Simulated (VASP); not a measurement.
# LaTe (Fm-3m) in VASP: a series of runs

Runs on LaTe. Level: LDA. Tasks: electric field gradients.

Everything below comes from runs of VASP 6.6.1. Logs are shortened: lines on timing, memory, paths and dates and some standing lists are left out, and cuts for length are marked.

### Step 1. The cell of the first run

Symmetry: Fm-3m, No. 225, cubic system. Conventional cell: a = 6.401 Å, b = 6.401 Å, c = 6.401 Å, α = 90.00°, β = 90.00°, γ = 90.00°. Within 4.2 Å of La (site symmetry m-3m) lie 6 Te at 3.20 Å. Within 4.2 Å of Te (site symmetry m-3m) lie 6 La at 3.20 Å.

### Step 2. Electric field gradients, LDA (32.78 Å³/atom)

Input file INCAR:

```
ALGO     = Normal         # electronic algorithm
EDIFF    = 1E-8           # SCF threshold, eV
ENCUT    = 520            # plane-wave cutoff, eV
ISIF     = 2              # what is computed and relaxed
ISMEAR   = -1             # smearing method
LASPH    = True           # aspherical terms in the spheres
LCHARG   = False          # write CHGCAR
LEFG     = True         
LREAL    = False          # projectors in reciprocal space
LWAVE    = False          # write WAVECAR
NBANDS   = 16             # bands
NELM     = 60             # most SCF steps
PREC     = Accurate       # precision mode
SIGMA    = 0.08           # smearing width, eV
```

Input file KPOINTS:

```
k-points
0
Gamma
  10 10 10
```

Input file POSCAR:

```
LaTe
1.0
    0.0000000000      3.2002607894      3.2002607894
    3.2002607894      0.0000000000      3.2002607894
    3.2002607894      3.2002607894      0.0000000000
La Te
1 1
Direct
    0.0000000000      0.0000000000      0.0000000000
    0.5000000000      0.5000000000      0.5000000000
```

Potentials or basis: VASP PAW LDA potentials, release 64 (La, Te).

Launch:

```bash
$ cat potpaw_LDA.64/La/POTCAR potpaw_LDA.64/Te/POTCAR > POTCAR
$ mpirun -np 1 vasp_std > vasp.out
```

OUTCAR:

```text
EDIFF = 1E-8
   ENCUT = 520
   ISIF = 2
   ISMEAR = -1
   LASPH = True
   LREAL = False
   NELM = 60
   PREC = Accurate

 ion  position               nearest neighbor table
   1  0.000  0.000  0.000-   2 3.20   2 3.20   2 3.20   2 3.20   2 3.20   2 3.20
   2  0.500  0.500  0.500-   1 3.20   1 3.20   1 3.20   1 3.20   1 3.20   1 3.20

  LATTYP: Found a face centered cubic cell.
 ALAT       =     6.4005215788

  Lattice vectors:

 A1 = (   0.0000000000,   3.2002607894,   3.2002607894)
 A2 = (   3.2002607894,   0.0000000000,   3.2002607894)
 A3 = (   3.2002607894,   3.2002607894,   0.0000000000)

Analysis of symmetry for initial positions (statically):
=====================================================================
 Subroutine PRICEL returns:
 Original cell was already a primitive cell.

 Routine SETGRP: Setting up the symmetry group for a
 face centered cubic supercell.

 Subroutine GETGRP returns: Found 48 space group operations
 (whereof 48 operations were pure point group operations)
 out of a pool of 48 trial point group operations.

The static configuration has the point symmetry O_h .

Analysis of symmetry for dynamics (positions and initial velocities):
=====================================================================
 Subroutine PRICEL returns:
 Original cell was already a primitive cell.

 Routine SETGRP: Setting up the symmetry group for a
 face centered cubic supercell.

 Subroutine GETGRP returns: Found 48 space group operations
 (whereof 48 operations were pure point group operations)
 out of a pool of 48 trial point group operations.

The dynamic configuration has the point symmetry O_h .

 Subroutine INISYM returns: Found 48 space group operations
 (whereof 48 operations are pure point group operations),
 and found     1 'primitive' translations

----------------------------------------------------------------------------------------

                                     Primitive cell

  volume of cell :      65.5520

  direct lattice vectors                    reciprocal lattice vectors
     0.000000000  3.200260789  3.200260789    -0.156237267  0.156237267  0.156237267
     3.200260789  0.000000000  3.200260789     0.156237267 -0.156237267  0.156237267
     3.200260789  3.200260789  0.000000000     0.156237267  0.156237267 -0.156237267

  length of vectors
     4.525852212  4.525852212  4.525852212     0.270610885  0.270610885  0.270610885

  position of ions in fractional coordinates (direct lattice)
     0.000000000  0.000000000  0.000000000
     0.500000000  0.500000000  0.500000000

  ion indices of the primitive-cell ions
   primitive index   ion index
                 1           1
                 2           2

----------------------------------------------------------------------------------------

 KPOINTS: k-points

Automatic generation of k-mesh.
 Grid dimensions read from file:
 generate k-points for:   10   10   10

 Generating k-lattice:

  Cartesian coordinates                     Fractional coordinates (reciprocal lattice)
    -0.015623727  0.015623727  0.015623727     0.100000000  0.000000000  0.000000000
     0.015623727 -0.015623727  0.015623727     0.000000000  0.100000000  0.000000000
     0.015623727  0.015623727 -0.015623727     0.000000000  0.000000000  0.100000000

  Length of vectors
     0.027061088  0.027061088  0.027061088

  Shift w.r.t. Gamma in fractional coordinates (k-lattice)
     0.000000000  0.000000000  0.000000000

 Subroutine IBZKPT returns following result:
 ===========================================

 Found     47 irreducible k-points:

 Following reciprocal coordinates:
            Coordinates               Weight
  0.000000  0.000000  0.000000      1.000000
  0.100000  0.000000  0.000000      8.000000
  0.200000  0.000000  0.000000      8.000000
  0.300000  0.000000  0.000000      8.000000
  0.400000  0.000000  0.000000      8.000000
  0.500000  0.000000  0.000000      4.000000
[... 16 lines left out ...]
  0.300000  0.300000  0.000000      6.000000
  0.400000  0.300000  0.000000     24.000000
 [... further k-points ...]
   k-points           NKPTS =     47   k-points in BZ     NKDIM =     47   number of bands    NBANDS=     16
   number of dos      NEDOS =    301   number of ions     NIONS =      2
   total plane-waves  NPLWV =  46656
   dimension x,y,z NGX =    36 NGY =   36 NGZ =   36
   dimension x,y,z NGXF=    72 NGYF=   72 NGZF=   72
   ions per type =               1   1
   NGX,Y,Z   is equivalent  to a cutoff of  13.22, 13.22, 13.22 a.u.
   NGXF,Y,Z  is equivalent  to a cutoff of  26.45, 26.45, 26.45 a.u.
 SYSTEM =  unknown system
   PREC   = accura    normal or accurate (medium, high low for compatibility)
   ISTART =      0    job   : 0-new  1-cont  2-samecut
   ICHARG =      2    charge: 1-file 2-atom 10-const
   ISPIN  =      1    spin polarized calculation?
   LNONCOLLINEAR =      F non collinear calculations
   LSORBIT =      F    spin-orbit coupling
   LASPH  =      T    aspherical Exc in radial PAW
   ENCUT  =  520.0 eV  38.22 Ry    6.18 a.u.   8.42  8.42  8.42*2*pi/ulx,y,z
   NELM   =     60;   NELMIN=  2; NELMDL= -5     # of ELM steps
   EDIFF  = 0.1E-07   stopping-criterion for ELM
   LREAL  =      F    real-space projection
   EDIFFG = 0.1E-06   stopping-criterion for IOM
   NSW    =      0    number of steps for IOM
   IBRION =     -1    ionic relax: 0-MD 1-quasi-New 2-CG
   NFREE  =      0    steps in history (QN), initial steepest desc. (CG)
   ISIF   =      2    stress and relaxation
   ISYM   =      2    0-nonsym 1-usesym 2-fastsym
   POTIM  = 0.5000    time-step for ionic-motion
   TEBEG  =    0.0;   TEEND  =   0.0 temperature during run
   PSTRESS=    0.0 pullay stress
   NELECT =      17.0000    total number of electrons
   NUPDOWN=      -1.0000    fix difference up-down
   EMIN   =  10.00;   EMAX   =-10.00  energy-range for DOS
   EFERMI =   0.00;   METHOD = LEGACY
   ISMEAR =    -1;   SIGMA  =   0.08  broadening in eV -4-tet -1-fermi 0-gaus
   EFERMI_NEDOS =   21; number of points for ismear=-14 and -15
   IALGO  =     38    algorithm
   IMIX   =      4    mixing-type and parameters
     AMIX     =   0.40;   BMIX     =  1.00
     AMIX_MAG =   1.60;   BMIX_MAG =  1.00
  volume/ion in A,a.u.               =      32.78       221.18
  Fermi-wavevector in a.u.,A,eV,Ry     =   1.043989  1.972852 14.829157  1.089912
  Thomas-Fermi vector in A             =   2.178722
   LORBIT       =      0    0 simple, 1 ext, 2 COOP (PROOUT), +10 PAW based schemes
   GGA     = CA    functional components
   LHFCALC =     F    Hartree Fock is set to
   AEXX    =    0.0000 exact exchange contribution
   IVDW    =     0    specifies the selected vdW correction
   LEPSILON=     F    determine dielectric tensor
   LRPA    =     F    only Hartree local field effects (RPA)
 non-spin polarized calculation
  energy-cutoff  :      520.00
  volume of cell :       65.55
 maximum number of plane-waves:      1807
 NGX is ok and might be reduce to    36

 number of electron      16.9999999 magnetization

 Free energy of the ion-electron system (eV)
  ---------------------------------------------------
  ext. energy  EPLUGINS =         0.00000000
  ---------------------------------------------------
  free energy    TOTEN  =       -12.62988930 eV

  energy without entropy =      -12.59797360  energy(sigma->0) =      -12.61393145

 E-fermi :   8.3343     XC(G=0):  -9.8259

 val. band max:        8.3147588485   @ k =   0.0000   0.0000   0.0000
 cond. band min:       8.3345872538   @ k =  -0.1000   0.1000   0.0000
 fundamental gap:      0.0198284053
 Fermi energy:         8.3342904593

 k-point     1 :       0.0000    0.0000    0.0000
  band No.  band energies     occupation
      1     -24.9059      2.00000
      2      -8.6149      2.00000
      3      -8.6149      2.00000
      4      -8.6149      2.00000
      5      -4.0209      2.00000
      6       6.0583      2.00000
[... 8 lines left out ...]
     15       9.7870      0.00000
     16       9.7870      0.00000

 k-point     2 :       0.1000    0.0000    0.0000
  band No.  band energies     occupation
      1     -24.9035      2.00000
      2      -8.6731      2.00000
      3      -8.6163      2.00000
      4      -8.6163      2.00000
      5      -3.9111      2.00000
      6       5.6013      2.00000
[... 8 lines left out ...]
     15       9.7883      0.00000
     16       9.8050      0.00000

 k-point     3 :       0.2000    0.0000    0.0000
  band No.  band energies     occupation
      1     -24.8971      2.00000
      2      -8.8165      2.00000
      3      -8.6200      2.00000
      4      -8.6200      2.00000
      5      -3.6250      2.00000
      6       4.7143      2.00000
[... 8 lines left out ...]
     15       9.7917      0.00000
     16       9.8695      0.00000

 k-point     4 :       0.3000    0.0000    0.0000
  band No.  band energies     occupation
      1     -24.8893      2.00000
      2      -8.9787      2.00000
      3      -8.6244      2.00000
      4      -8.6244      2.00000
      5      -3.2678      2.00000
      6       3.8733      2.00000
[... 8 lines left out ...]
     15       9.7960      0.00000
     16      10.0289      0.00000
[... 324 lines left out ...]
 k-point    22 :      -0.2000    0.2000    0.0000
  band No.  band energies     occupation
      1     -24.8866      2.00000
      2      -8.9452      2.00000
      3      -8.7102      2.00000
      4      -8.6152      2.00000
      5      -3.2722      2.00000
      6       3.7989      2.00000
[... 8 lines left out ...]
     15       9.7718      0.00000
     16      10.0073      0.00000

 k-point    23 :       0.3000    0.3000    0.0000
  band No.  band energies     occupation
      1     -24.8837      2.00000
      2      -8.8800      2.00000
      3      -8.6979      2.00000
      4      -8.6979      2.00000
      5      -3.5116      2.00000
      6       4.0036      2.00000
[... 8 lines left out ...]
     15       9.8927      0.00000
     16       9.9573      0.00000

 k-point    24 :       0.4000    0.3000    0.0000
  band No.  band energies     occupation
      1     -24.8786      2.00000
      2      -8.9230      2.00000
      3      -8.7213      2.00000
      4      -8.7093      2.00000
      5      -3.4856      2.00000
      6       4.1271      2.00000
[... 8 lines left out ...]
     15       9.8262      0.00000
     16       9.9904      0.00000

 [... further k-points ...]

------------------------ aborting loop because EDIFF is reached ----------------------------------------

  FORCE on cell =-STRESS in cart. coord.  units (eV):
  Direction    XX          YY          ZZ          XY          YZ          ZX
  --------------------------------------------------------------------------------------
  -------------------------------------------------------------------------------------
  Total       -0.6358630     -0.6358630     -0.6358630      0.0000000      0.0000000     -0.0000000
  in kB      -15.5413241    -15.5413241    -15.5413241      0.0000000      0.0000000     -0.0000000
  external PRESSURE =     -15.5413241 kB  Pullay stress =       0.0000000 kB

 VOLUME and BASIS-vectors are now :
 -----------------------------------------------------------------------------
  energy-cutoff  :      520.00
  volume of cell :       65.55
      direct lattice vectors                 reciprocal lattice vectors
     0.000000000  3.200260789  3.200260789    -0.156237267  0.156237267  0.156237267
     3.200260789  0.000000000  3.200260789     0.156237267 -0.156237267  0.156237267
     3.200260789  3.200260789  0.000000000     0.156237267  0.156237267 -0.156237267

 POSITION                                       TOTAL-FORCE (eV/Angst)
 -----------------------------------------------------------------------------------
      0.00000      0.00000      0.00000         0.000000      0.000000      0.000000
      3.20026      3.20026      3.20026        -0.000000     -0.000000     -0.000000
 -----------------------------------------------------------------------------------
    total drift:                                0.000000      0.000000      0.000000

  FREE ENERGIE OF THE ION-ELECTRON SYSTEM (eV)
  ---------------------------------------------------
  free  energy   TOTEN  =       -12.6298893002 eV

  energy  without entropy=      -12.5979735999  energy(sigma->0) =      -12.61393145

 Electric field gradients (V/A^2)
---------------------------------------------------------------------
 ion       V_xx      V_yy      V_zz      V_xy      V_xz      V_yz
---------------------------------------------------------------------
   1      -0.000    -0.000    -0.000    -0.000    -0.000    -0.000
   2      -0.000     0.000     0.000    -0.000    -0.000    -0.000
---------------------------------------------------------------------

 Electric field gradients after diagonalization (V/A^2)
 (convention: |V_zz| > |V_xx| > |V_yy|)
----------------------------------------------------------------------
 ion       V_xx      V_yy      V_zz     asymmetry (V_yy - V_xx)/ V_zz
----------------------------------------------------------------------
   1       0.000     0.000    -0.000       0.000
   2       0.000     0.000    -0.000       0.000
----------------------------------------------------------------------

           NMR quadrupolar parameters

 Cq : quadrupolar parameter    Cq=e*Q*V_zz/h
 eta: asymmetry parameters     (V_yy - V_xx)/ V_zz
 Q  : nuclear electric quadrupole moment in mb (millibarn)
----------------------------------------------------------------------
 ion       Cq(MHz)       eta       Q (mb)
----------------------------------------------------------------------
   1      -0.000       0.000       1.000
   2      -0.000       0.000       1.000
----------------------------------------------------------------------
```

It took 1.8 min on 1 thread of Intel Xeon 8481C, shared host; peak memory 0.22 GiB.

Results:

| Item | Value |
| --- | --- |
| Free energy | -12.6299 eV |
| Pressure | -1.6 GPa |
| Band gap on the k mesh | zero (an odd number of electrons rules out a gap without spin polarisation) |
| Largest electric field gradient by atom | under 0.05 V/Å² on every atom |

Caveat: spin-orbit coupling is left out, which moves the levels of the heavy elements; an odd number of electrons without spin polarisation forces a metal; a magnetic or distorted state may lie lower.

### Step 3. Electric field gradients, LDA (33.44 Å³/atom)

This run uses another cell than the first one, of 33.44 Å³/atom.

Input file INCAR:

```
SYSTEM = LaTe
PREC     = Accurate       ! precision mode
ENCUT    = 520            ! plane-wave cutoff, eV
EDIFF    = 1E-8           ! SCF threshold, eV
ISMEAR   = -1             ! smearing method
SIGMA    = 0.08           ! smearing width, eV
LREAL    = .False.        ! projectors in reciprocal space
LASPH    = .True.         ! aspherical terms in the spheres
NELM     = 60             ! most SCF steps
ALGO     = Normal         ! electronic algorithm
ISIF     = 2              ! what is computed and relaxed
LWAVE    = .False.        ! write WAVECAR
LCHARG   = .False.        ! write CHGCAR
GGA      = CA             ! functional
LEFG     = .True.       
NBANDS   = 16             ! bands
```

Input file KPOINTS:

```
Automatic mesh
0
Gamma
  10 10 10
  0 0 0
```

Input file POSCAR:

```
LaTe
1.0
    0.0000000000      3.2216678524      3.2216678524
    3.2216678524      0.0000000000      3.2216678524
    3.2216678524      3.2216678524      0.0000000000
La Te
1 1
Direct
    0.0000000000      0.0000000000      0.0000000000
    0.5000000000      0.5000000000      0.5000000000
```

Potentials or basis: VASP PAW LDA potentials, release 64 (La, Te).

Launch:

```bash
$ cat potpaw_LDA.64/La/POTCAR potpaw_LDA.64/Te/POTCAR > POTCAR
$ mpirun -np 1 vasp_std > vasp.out
```

OUTCAR:

```text
SYSTEM = LaTe
   PREC = Accurate
   ENCUT = 520
   EDIFF = 1E-8
   ISMEAR = -1
   LREAL = .False.
   LASPH = .True.
   NELM = 60
   ISIF = 2
   GGA = CA

 ion  position               nearest neighbor table
   1  0.000  0.000  0.000-   2 3.22   2 3.22   2 3.22   2 3.22   2 3.22   2 3.22
   2  0.500  0.500  0.500-   1 3.22   1 3.22   1 3.22   1 3.22   1 3.22   1 3.22

  LATTYP: Found a face centered cubic cell.
 ALAT       =     6.4433357048

  Lattice vectors:

 A1 = (   0.0000000000,   3.2216678524,   3.2216678524)
 A2 = (   3.2216678524,   0.0000000000,   3.2216678524)
 A3 = (   3.2216678524,   3.2216678524,   0.0000000000)

Analysis of symmetry for initial positions (statically):
=====================================================================
 Subroutine PRICEL returns:
 Original cell was already a primitive cell.

 Routine SETGRP: Setting up the symmetry group for a
 face centered cubic supercell.

[... 645 lines left out ...]
      direct lattice vectors                 reciprocal lattice vectors
     0.000000000  3.221667852  3.221667852    -0.155199115  0.155199115  0.155199115
     3.221667852  0.000000000  3.221667852     0.155199115 -0.155199115  0.155199115
     3.221667852  3.221667852  0.000000000     0.155199115  0.155199115 -0.155199115

 POSITION                                       TOTAL-FORCE (eV/Angst)
 -----------------------------------------------------------------------------------
      0.00000      0.00000      0.00000         0.000000     -0.000000      0.000000
      3.22167      3.22167      3.22167        -0.000000      0.000000     -0.000000
 -----------------------------------------------------------------------------------
    total drift:                                0.000000      0.000000      0.000000

  FREE ENERGIE OF THE ION-ELECTRON SYSTEM (eV)
  ---------------------------------------------------
  free  energy   TOTEN  =       -12.6124392984 eV

  energy  without entropy=      -12.5796925556  energy(sigma->0) =      -12.59606593

 Electric field gradients (V/A^2)
---------------------------------------------------------------------
 ion       V_xx      V_yy      V_zz      V_xy      V_xz      V_yz
---------------------------------------------------------------------
   1       0.000    -0.000     0.000    -0.000    -0.000    -0.000
   2      -0.000    -0.000     0.000    -0.000    -0.000    -0.000
---------------------------------------------------------------------

 Electric field gradients after diagonalization (V/A^2)
 (convention: |V_zz| > |V_xx| > |V_yy|)
----------------------------------------------------------------------
 ion       V_xx      V_yy      V_zz     asymmetry (V_yy - V_xx)/ V_zz
----------------------------------------------------------------------
   1       0.000     0.000    -0.000       0.000
   2       0.000     0.000    -0.000       0.000
----------------------------------------------------------------------

           NMR quadrupolar parameters

 Cq : quadrupolar parameter    Cq=e*Q*V_zz/h
 eta: asymmetry parameters     (V_yy - V_xx)/ V_zz
 Q  : nuclear electric quadrupole moment in mb (millibarn)
----------------------------------------------------------------------
 ion       Cq(MHz)       eta       Q (mb)
----------------------------------------------------------------------
   1      -0.000       0.000       1.000
   2      -0.000       0.000       1.000
----------------------------------------------------------------------
```

It took 52 s on 1 thread of Intel Xeon Platinum 8259CL at 2.50GHz (Skylake/Cascade Lake), shared host; peak memory 0.22 GiB.

Results:

| Property | Result |
| --- | --- |
| Free energy | -12.6124 eV |
| Pressure | -2.7 GPa |
| Band gap on the k mesh | zero (an odd number of electrons rules out a gap without spin polarisation) |
| Largest electric field gradient by atom | under 0.05 V/Å² on every atom |

Levels at points of the mesh, in eV from the Fermi level:
```
           k point  band 6  band 7  band 8  band 9  band 10  band 11
(0.00, 0.00, 0.00)   -2.29   -2.29   -2.29   -0.01    -0.01    -0.01
(0.50, 0.00, 0.00)   -5.21   -3.86   -3.86    0.73     1.05     1.05
(0.50, 0.50, 0.00)   -3.61   -2.69   -2.69   -1.59     1.15     1.15
```

Caveat: spin-orbit coupling is left out, which moves the levels of the heavy elements; an odd number of electrons without spin polarisation forces a metal; a magnetic or distorted state may lie lower.

(Continued in part 2 of 3.)
